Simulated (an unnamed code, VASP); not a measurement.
One calculation of C, two programs

```
C
1.0
     2.48962    0.00000    0.00000
    -1.24481    2.15608    0.00000
     0.00000    0.00000    8.21427
C
8
Direct
  0.96212 0.94713 0.09294
  0.03788 0.05287 0.59294
  0.03788 0.05287 0.40706
  0.96212 0.94713 0.90706
  0.30194 0.62286 0.15554
  0.69806 0.37714 0.65554
  0.36472 0.71047 0.34446
  0.63528 0.28953 0.84446
```

Change from the starting cell: mode 4 frozen in at -0.029 Å and mode 5 at -0.114 Å (largest displacements).

Alike in both runs: task single point; functional LDA; k mesh 12 × 12 × 4; occupations gaussian, width 0.05 eV; no spin polarisation.

```csv
,VASP,unnamed code
version,VASP 6.6.1,unnamed code
potentials or method,"VASP PAW LDA potentials, release 64 (C)","scalar-relativistic, plane waves, PAW"
plane-wave cutoff (eV),520,520
valence electrons in the cell,32,32
```

```tsv
	VASP	unnamed code	unnamed code less VASP
gap on the k mesh at the Fermi level (eV)	4.55	4.57	+0.011
least direct gap on the mesh (eV)	5.36	5.36	+0.002
pressure (GPa)	1.8	0.1	-1.71
traceless stress, the component that is largest in VASP (GPa)	-1.04	-1.06	-0.023
rms of the force components (eV/Å)	0.429	0.430	+0.0011
```

The unnamed code warns that its potentials were made for another functional, while VASP's fit it. LDA's correlation is that of Perdew and Zunger in VASP and of Perdew and Wang (1992) in the unnamed code. Atom by atom the forces differ by 0.007 eV/Å (rms over components).

Run times:

- unnamed code: 30 s of wall time on 2 threads of an Arm Neoverse N1, started by `dft run input.yaml --threads 2 --pin off --max-ram 4096MiB --backend cpu --events-out ev --progress --plain --runs-dir out`.

Each run was timed once on a host shared with other jobs, which can slow it. A run may also have computed things that aren't shown. The unnamed code was a development build.
